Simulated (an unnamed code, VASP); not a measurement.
## Ag: VASP beside the unnamed code

```
Ag
1.0
     2.86874    0.00000    0.00000
    -1.43437    2.48440    0.00000
     0.00000    0.00000   24.35765
Ag
5
Direct
  0.00000 0.00000 0.30847
  0.66667 0.33333 0.40447
  0.33333 0.66667 0.49983
  0.66667 0.33333 0.59539
  0.33333 0.66667 0.69171
```

Alike in both runs: functional PBEsol; k mesh 12 × 12 × 1; occupations gaussian, width 0.1 eV; no spin polarisation.

The unnamed code relaxed the structure, and its values are those at the end. VASP's run is a single point on that final structure, the one shown.

|  | VASP | unnamed code |
| --- | --- | --- |
| version | VASP 6.6.1 | unnamed code |
| potentials or method | VASP PAW PBE potentials, release 64 (Ag) | scalar-relativistic, plane waves, PAW |
| plane-wave cutoff (eV) | 520 | 420 |
| valence electrons in the cell | 55 | 95 |

```csv
,VASP,unnamed code,unnamed code less VASP
gap on the k mesh at the Fermi level (eV),none,none,-
"work function, face that differs most (eV)",4.58,4.59,+0.005
```

VASP's potentials were made for PBE, not for PBEsol. A gap of «none» marks a metal or a gap that the smearing closes. VASP's potentials hold 55 valence electrons a cell and the unnamed code's 95, so a difference there can come from the potentials and not from the codes.

How long it took:

- unnamed code: 59 s of wall time on 1 thread of an Arm Neoverse V1, started by `dft run input.yaml --threads 1 --pin off --max-ram 2560MiB --backend cpu --events-out ev --progress --plain --runs-dir out`.

Each run was timed once on a host shared with other jobs, which can slow it. The unnamed code's time covers its whole relaxation, of 3 steps. The unnamed code was a development build. These times show the scale of the cost.
